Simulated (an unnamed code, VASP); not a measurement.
# One calculation of ScAl3, two programs

```
Sc Al
1.0
     4.07400    0.10582    0.10582
     0.10582    4.07400    0.10582
     0.10582    0.10582    4.07400
Sc Al
1 3
Direct
  0.00000 0.00000 0.00000
  0.50000 0.00000 0.50000
  0.00000 0.50000 0.50000
  0.50000 0.50000 0.00000
```

Alike in both runs: task single point; functional PBEsol; k mesh 14 × 14 × 14; occupations gaussian, width 0.15 eV; no spin polarisation.

```csv
,VASP,unnamed code
version,VASP 6.6.1,unnamed code
potentials or method,"VASP PAW PBE potentials, release 64 (Sc_sv, Al)","scalar-relativistic, plane waves, PAW"
plane-wave cutoff (eV),520,420
valence electrons in the cell,20,20
```

The unnamed code gave:

```
gap on the k mesh at the Fermi level (eV)                     : none
pressure (GPa)                                                : 0.9
traceless stress, the component that is largest in VASP (GPa) : -4.05
```

Problem. Estimate VASP's values.

Solution. gap on the k mesh at the Fermi level (eV): none; pressure (GPa): 1.0; traceless stress, the component that is largest in VASP (GPa): -4.07.

VASP's potentials were made for PBE, not for PBEsol. A gap of «none» marks a metal or a gap that the smearing closes.

Cost of the runs:

- unnamed code: 12 s of wall time on 1 thread of an Arm Neoverse V2, started by `dft run input.yaml --threads 1 --pin off --max-ram 2560MiB --backend cpu --events-out ev --progress --plain --runs-dir out`.

Each run was timed once on a host shared with other jobs, which can slow it. A time includes anything else that the run computed. The unnamed code was a development build.
